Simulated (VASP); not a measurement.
# FeO (R-3m) in VASP: a series of runs, part 2 of 2

VASP 6.6.1.

## (5) Single point, PBEsol+U, collinear spin, ferromagnetic start

The input, POSCAR:

```
FeO
1.0
    1.5188209023      0.8768916568      2.5195772846
   -1.5188209023      0.8768916568      2.5195772846
    0.0000000000     -1.7537833136      2.5195772846
Fe O
1 1
Direct
    0.0000000000      0.0000000000      0.0000000000
    0.5000000000      0.5000000000      0.5000000000
```

The input, INCAR.step1:

```
SYSTEM = FeO
PREC = Accurate
ENCUT = 520
EDIFF = 1E-6
ISMEAR = -1
SIGMA = 0.05
LREAL = .FALSE.
LASPH = .TRUE.
NELM = 150
ALGO = Normal
ISIF = 2
LWAVE = .FALSE.
LCHARG = .TRUE.
ISPIN = 2
MAGMOM = 3 0
LMAXMIX = 4
LDAU = .TRUE.
LDAUTYPE = 2
LDAUL = 2 -1
LDAUU = 6 0
LDAUJ = 0 0
LDAUPRINT = 1
GGA = PS
NBANDS = 18
```

The input, KPOINTS.step1:

```
regular mesh
0
G
  11 11 11
  0 0 0
```

The input, INCAR.step2:

```
SYSTEM = FeO
PREC = Accurate
ENCUT = 520
EDIFF = 1E-6
ISMEAR = -5
SIGMA = 0.05
LREAL = .FALSE.
LASPH = .TRUE.
NELM = 150
ALGO = Normal
ISIF = 2
LWAVE = .FALSE.
LCHARG = .FALSE.
ISPIN = 2
MAGMOM = 3 0
LORBIT = 11
LMAXMIX = 4
LDAU = .TRUE.
LDAUTYPE = 2
LDAUL = 2 -1
LDAUU = 6 0
LDAUJ = 0 0
LDAUPRINT = 1
GGA = PS
NBANDS = 18
NEDOS = 1001
ICHARG = 11
```

The input, KPOINTS.step2:

```
regular mesh
0
G
  17 17 17
  0 0 0
```

Potentials or basis: VASP PAW PBE potentials, release 64 (Fe, O).

Launch:

```console
$ cat potpaw_PBE.64/Fe/POTCAR potpaw_PBE.64/O/POTCAR > POTCAR
$ cp INCAR.step1 INCAR
$ cp KPOINTS.step1 KPOINTS
$ mpirun -np 1 vasp_std > vasp.out
$ cp INCAR.step2 INCAR
$ cp KPOINTS.step2 KPOINTS
$ mpirun -np 1 vasp_std > vasp.out
```

OUTCAR:

```text
SYSTEM = FeO
   PREC = Accurate
   ENCUT = 520
   EDIFF = 1E-6
   ISMEAR = -5
   LREAL = .FALSE.
   LASPH = .TRUE.
   NELM = 150
   ISIF = 2
   ISPIN = 2
   LORBIT = 11
   GGA = PS
   ICHARG = 11

 ion  position               nearest neighbor table
   1  0.000  0.000  0.000-   2 2.16   2 2.16   2 2.16   2 2.16   2 2.16   2 2.16
   2  0.500  0.500  0.500-   1 2.16   1 2.16   1 2.16   1 2.16   1 2.16   1 2.16

  LATTYP: Found a trigonal (rhomboedric) cell.
 ALAT       =     3.0698575869
 COS(alpha) =     0.5104391626

  Lattice vectors:

 A1 = (   1.5188209023,   0.8768916568,   2.5195772846)
 A2 = (  -1.5188209023,   0.8768916568,   2.5195772846)
 A3 = (   0.0000000000,  -1.7537833136,   2.5195772846)
[... 1261 lines left out ...]
 -----------------------------------------------------------------------------
  energy-cutoff  :      520.00
  volume of cell :       20.13
      direct lattice vectors                 reciprocal lattice vectors
     1.518820902  0.876891657  2.519577285     0.329202738  0.190065290  0.132297324
    -1.518820902  0.876891657  2.519577285    -0.329202738  0.190065290  0.132297324
     0.000000000 -1.753783314  2.519577285     0.000000000 -0.380130579  0.132297324

 POSITION                                       TOTAL-FORCE (eV/Angst)
 -----------------------------------------------------------------------------------
      0.00000      0.00000      0.00000        -0.000000     -0.000000     -0.000000
      0.00000      0.00000      3.77937         0.000000      0.000000      0.000000
 -----------------------------------------------------------------------------------
    total drift:                               -0.000000      0.000000     -0.000000

  FREE ENERGIE OF THE ION-ELECTRON SYSTEM (eV)
  ---------------------------------------------------
  free  energy   TOTEN  =       -12.9819635377 eV

  energy  without entropy=      -12.9819635377  energy(sigma->0) =      -12.98196354

 total charge

# of ion       s       p       d       tot
------------------------------------------
    1        0.300   0.373   6.077   6.750
    2        1.546   3.441   0.000   4.987
--------------------------------------------------
tot          1.846   3.813   6.077  11.737

 magnetization (x)

# of ion       s       p       d       tot
------------------------------------------
    1        0.026   0.020   3.864   3.909
    2        0.018   0.143   0.000   0.161
--------------------------------------------------
tot          0.044   0.162   3.864   4.070
```

OSZICAR.step1:

```text
N       E                     dE             d eps       ncg     rms          rms(c)
DAV:   1     0.732930951891E+02    0.73293E+02   -0.67208E+03 11306   0.910E+02
DAV:   2    -0.959327460612E+01   -0.82886E+02   -0.70227E+02 10874   0.204E+02
DAV:   3    -0.144569084719E+02   -0.48636E+01   -0.48010E+01 12124   0.542E+01
DAV:   4    -0.144900815551E+02   -0.33173E-01   -0.33160E-01 12596   0.429E+00
DAV:   5    -0.144902606551E+02   -0.17910E-03   -0.17909E-03 12290   0.318E-01    0.189E+01
DAV:   6    -0.129109686478E+02    0.15793E+01   -0.11080E+01 13058   0.608E+01    0.277E+01
DAV:   7    -0.130190468331E+02   -0.10808E+00   -0.11953E+00 11216   0.201E+01    0.128E+01
DAV:   8    -0.130008808711E+02    0.18166E-01   -0.16557E-01 13950   0.405E+00    0.637E+00
DAV:   9    -0.129864340655E+02    0.14447E-01   -0.26984E-02 12448   0.144E+00    0.142E+00
DAV:  10    -0.129938035857E+02   -0.73695E-02   -0.58307E-02 12724   0.928E-01    0.457E-01
DAV:  11    -0.129882712302E+02    0.55324E-02   -0.17798E-02 13344   0.488E-01    0.328E-01
DAV:  12    -0.129855783680E+02    0.26929E-02   -0.49636E-02 11368   0.668E-01    0.104E-01
DAV:  13    -0.129859866890E+02   -0.40832E-03   -0.30407E-04 11740   0.194E-01    0.816E-02
DAV:  14    -0.129859551860E+02    0.31503E-04   -0.12513E-03 12586   0.110E-01    0.257E-02
DAV:  15    -0.129859622108E+02   -0.70248E-05   -0.18967E-05 13742   0.410E-02    0.201E-02
DAV:  16    -0.129859591925E+02    0.30183E-05   -0.45833E-05 11364   0.252E-02    0.523E-03
DAV:  17    -0.129859592830E+02   -0.90525E-07   -0.95916E-07  6812   0.760E-03
   1 F= -.12985959E+02 E0= -.12980473E+02  d E =-.109729E-01  mag=     4.0127
```

It took 3.8 min on 1 thread of Intel Xeon Platinum 8259CL at 2.50GHz (Skylake/Cascade Lake), shared host; peak memory 0.36 GiB.

What came out:

```yaml
Net_moment: 4.01 μB per cell
Site_moments: Fe +3.91; O +0.16 μB
Valence_electrons_inside_the_program's_atomic_spheres: Fe 6.75; O 4.99
```

Levels at points of the mesh, in eV from the Fermi level:
Spin up:
| k point | band 5 | band 6 | band 7 | band 8 | band 9 | band 10 | band 11 | band 12 | band 13 | band 14 |
| --- | --- | --- | --- | --- | --- | --- | --- | --- | --- | --- |
| (0.00, 0.00, 0.00) | -7.73 | -7.73 | -4.32 | -4.21 | -4.21 | -0.71 | 13.63 | 14.02 | 14.02 | 14.56 |
Spin down:
```csv
k point,band 2,band 3,band 4,band 5,band 6,band 7,band 8,band 9
"(0.00, 0.00, 0.00)",-3.98,-3.87,-3.87,-0.78,-0.68,-0.68,0.00,1.43
```

Eigenvalues of the final occupation matrices:
| site | spin | trace | eigenvalues |
| --- | --- | --- | --- |
| site 1 d | 1 | 4.99 | 0.98 0.98 0.98 1.03 1.03 |
| site 1 d | 2 | 1.11 | 0.10 0.10 0.31 0.31 0.31 |

Caveat: a cell with one magnetic atom can't hold antiferromagnetic order, which such compounds often take.

## (6) Overview

| level | U | k mesh for the DOS | occupations for the DOS | moment (μB) |
| --- | --- | --- | --- | --- |
| PBEsol+U | Fe d U = 2.0 eV | - | - | 4.00 |
| PBEsol | - | 17 × 17 × 17 | tetrahedron | 4.00 |
| PBEsol+U | Fe d U = 4.0 eV | 17 × 17 × 17 | tetrahedron | 4.00 |
| PBEsol+U | Fe d U = 6.0 eV | 17 × 17 × 17 | tetrahedron | 4.01 |

Alike in all rows: task single point; potentials or basis VASP PAW PBE potentials, release 64 (Fe, O); spin collinear, ferromagnetic start; cell as given; k mesh 11 × 11 × 11; cutoff (eV) 520; smearing fermi-dirac 0.05 eV.

Caveats: a cell with one magnetic atom can't hold antiferromagnetic order, which such compounds often take; the cell stands under tension (at least some runs); semilocal functionals often make such compounds metallic where correlation or magnetic order opens a gap, which also shifts bond lengths (at least some runs).

Absolute energies hang on the potentials; compare differences alone.
